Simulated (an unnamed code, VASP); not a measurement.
**One calculation of ScAl, two programs**

```
Sc Al
1.0
     0.00000    2.82974    2.82974
     2.82974    0.00000    2.82974
     2.82974    2.82974    0.00000
Sc Al
1 1
Cartesian
  2.8297 2.8297 2.8297
  0.0000 0.0000 0.0000
```

Change from the starting cell: species swapped into the NbC type (Fm-3m, No. 225).

Alike in both runs: functional PBE; k mesh 18 × 18 × 18; occupations gaussian, width 0.1 eV; no spin polarisation.

The unnamed code relaxed the structure, and its values are those at the end. VASP's run is a single point on that final structure, the one shown.

```csv
,VASP,unnamed code
version,VASP 6.6.1,unnamed code
potentials or method,"VASP PAW PBE potentials, release 64 (Sc_sv, Al)","scalar-relativistic, plane waves, PAW"
plane-wave cutoff (eV),520,420
valence electrons in the cell,14,14
```

|  | VASP | unnamed code | unnamed code less VASP |
| --- | --- | --- | --- |
| gap on the k mesh at the Fermi level (eV) | none | none | - |
| pressure (GPa) | 0.0 | 0.0 | -0.04 |

A gap of «none» marks a metal or a gap that the smearing closes. The functional is the same, so the differences come from potentials, cutoffs and numerics.

How long it took:

- unnamed code: 33 s of wall time on 1 thread of an Intel Xeon Platinum 8259CL (Skylake/Cascade Lake), started by `dft run input.yaml --threads 1 --pin off --max-ram 2560MiB --backend cpu --events-out ev --progress --plain --runs-dir out`.

Each time is that of a single run on a shared host, so it is rough. The unnamed code's time covers its whole relaxation, of 4 steps. The unnamed code was a development build. These times show the scale of the cost.
